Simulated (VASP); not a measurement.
Wanted: the native input for a VASP 6.6.1 run.

- Task: single point
- Functional: PBEsol
- Potentials or basis: VASP PAW PBE potentials, release 64 (Cs_sv, Cl)
- Cutoff: 500 eV
- k mesh: 6 × 6 × 6
- Occupations: gaussian, width 0.02 eV
- Spin: no spin polarisation
- Dipole correction: no
- Further INCAR settings: ALGO = Normal; EDIFF = 1e-06; NBANDS = 15

The structure of CsCl lies in POSCAR:

```
CsCl
1.0
    0.0000000000      3.8293000000      3.8293000000
    3.8293000000      0.0000000000      3.8293000000
    3.8293000000      3.8293000000      0.0000000000
Cs Cl
1 1
Direct
    0.0000000000      0.0000000000      0.0000000000
    0.2500000000      0.2500000000      0.2500000000
```

These files were run (other wordings do the same):

INCAR

```
SYSTEM = CsCl
PREC     = Accurate       ! precision mode
ENCUT    = 500            ! plane-wave cutoff, eV
EDIFF    = 1E-6           ! SCF threshold, eV
ISMEAR   = 0              ! smearing method
SIGMA    = 0.02           ! smearing width, eV
LREAL    = .False.        ! projectors in reciprocal space
LASPH    = .True.         ! aspherical terms in the spheres
NELM     = 120            ! most SCF steps
ALGO     = Normal         ! electronic algorithm
ISIF     = 2              ! what is computed and relaxed
LWAVE    = .False.        ! write WAVECAR
LCHARG   = .False.        ! write CHGCAR
GGA      = PS             ! functional
NBANDS   = 15             ! bands
GGA_COMPAT= .False.
```

KPOINTS

```
regular mesh
0
Gamma
  6 6 6
  0 0 0
```

Potentials or basis: VASP PAW PBE potentials, release 64 (Cs_sv, Cl).

Command:

```console
$ cat potpaw_PBE.64/Cs_sv/POTCAR potpaw_PBE.64/Cl/POTCAR > POTCAR
$ mpirun -np 1 vasp_std > vasp.out
```

It gave:

| Quantity | Value |
| --- | --- |
| Pressure | 0.0 GPa |
| Band gap on the k mesh | 4.48 eV (least direct gap 4.76 eV) |

Caveat: the PAW data sets were made with another functional, which shifts forces and pressure a little; spin-orbit coupling is left out, which moves the levels of the heavy elements.

Wall time 20 s on 1 thread of Intel(R) Xeon(R) Platinum 8488C (Sapphire Rapids), with other jobs on the host, peak memory 0.24 GiB.
